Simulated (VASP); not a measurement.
Runs of VASP 6.6.1 on WS2. The structure is that of space group P-6m2 (No. 187), or close to it. The cells are those of the table. 

```csv
cell,gap on the mesh (eV),largest force (eV/Å)
"a = 3.273, b = 3.273, c = 16.034 Å, angles 90.0, 90.0, 120.0°, 3 atoms",0.69,1.03
"a = 3.132, b = 3.132, c = 17.511 Å, angles 90.0, 90.0, 120.0°, 3 atoms",(a),0.74
"a = 2.917, b = 2.917, c = 20.190 Å, angles 90.0, 90.0, 120.0°, 3 atoms",0.39,3.25
"a = 3.227, b = 3.227, c = 16.495 Å, angles 90.0, 90.0, 120.0°, 3 atoms",(b),0.45
"a = 2.996, b = 2.996, c = 19.141 Å, angles 90.0, 90.0, 120.0°, 3 atoms",1.21,2.39
"a = 3.429, b = 3.429, c = 14.608 Å, angles 90.0, 90.0, 120.0°, 3 atoms",none,2.76
"a = 3.084, b = 3.084, c = 18.063 Å, angles 90.0, 90.0, 120.0°, 3 atoms",1.62,1.33
"a = 3.361, b = 3.361, c = 15.210 Å, angles 90.0, 90.0, 120.0°, 3 atoms",none,1.93
```

Alike in all rows: task single point; level PBEsol; potentials or basis VASP PAW PBE potentials, release 64 (W_sv, S); no spin polarisation; k mesh 6 × 6 × 1; cutoff (eV) 500; smearing gaussian 0.05 eV.

Task: Estimate the missing entries.

Result: (a) 1.84; (b) 1.23.

Caveats: there is no dipole correction, which matters where the two faces differ; the PAW data sets were made with another functional, which shifts forces and pressure a little; spin-orbit coupling is left out, which moves the levels of the heavy elements.

A k mesh can miss the band edges, and the runs leave out spin-orbit coupling on W.

A gap of «none» marks levels without a gap at the run's occupations.

Run times: 8 timed runs behind this (PBEsol single point; inputs of 3 atoms) needed 16 to 74 s of wall time each (median 39 s), on one MPI rank of Intel Xeon (Emerald Rapids) or Intel Xeon 8481C. Launch command: `mpirun -np 1 vasp_std > vasp.out`. The hosts were shared with other jobs, which can slow a run.
